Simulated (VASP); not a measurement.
Set up this calculation in VASP 6.6.1, as the native input.

| Item | Value |
| --- | --- |
| Task | single point |
| Functional | revPBE |
| Dispersion | D3(BJ) |
| Potentials or basis | VASP PAW PBE potentials, release 64 (S, Pt, As) |
| Cutoff | 400 eV |
| k mesh | 12 × 12 × 1 |
| Occupations | gaussian, width 0.04 eV |
| Spin | no spin polarisation |
| Dipole correction | yes |
| Further INCAR settings | ALGO = Normal; EDIFF = 1e-06; NBANDS = 24; NELMDL = -8 |

The structure of As2PtS2 (an interface model) lies in POSCAR:

```
As2PtS2
1.0
    3.5447366952      0.0000000000      0.0000000000
   -1.7723683476      3.0698320278      0.0000000000
    0.0000000000      0.0000000000     22.0600000000
S Pt As
2 1 2
Direct
    0.3333333333      0.6666666667      0.3471156714
    0.6666666667      0.3333333333      0.4597038229
    0.0000000000      0.0000000000      0.4037151882
    0.0000000000      0.0000000000      0.5847661052
    0.6666666667      0.3333333333      0.6484888770
```

One way to write it, as run:

INCAR

```
PREC     = Accurate       # precision mode
ENCUT    = 400            # plane-wave cutoff, eV
EDIFF    = 1E-6           # SCF threshold, eV
ISMEAR   = 0              # smearing method
SIGMA    = 0.04           # smearing width, eV
LREAL    = F              # projectors in reciprocal space
LASPH    = T              # aspherical terms in the spheres
NELM     = 120            # most SCF steps
ALGO     = Normal         # electronic algorithm
ISIF     = 2              # what is computed and relaxed
LWAVE    = F              # write WAVECAR
LCHARG   = F              # write CHGCAR
LDIPOL   = T            
IDIPOL   = 3            
DIPOL    = 0.5 0.5 0.489
GGA      = RE             # functional
IVDW     = 12             # dispersion correction
NBANDS   = 24             # bands
GGA_COMPAT= F            
NELMDL   = -8
```

KPOINTS

```
Automatic mesh
0
Gamma
  12 12 1
```

Potentials or basis: VASP PAW PBE potentials, release 64 (S, Pt, As).

Command:

```bash
$ cat potpaw_PBE.64/S/POTCAR potpaw_PBE.64/Pt/POTCAR potpaw_PBE.64/As/POTCAR > POTCAR
$ mpirun -np 1 vasp_std > vasp.out
```

Results of the run:

| Quantity | Value |
| --- | --- |
| Largest force | 0.083 eV/Å |
| Band gap on the k mesh | 0.81 eV (least direct gap 1.25 eV) |
| Dispersion energy per atom | -0.644 eV |

Caveat: the PAW data sets were made with another functional, which shifts forces and pressure a little; spin-orbit coupling is left out, which moves the levels of the heavy elements.

Wall time 2.8 min on 1 thread of Intel Xeon 8481C, with other jobs on the host, peak memory 0.32 GiB.
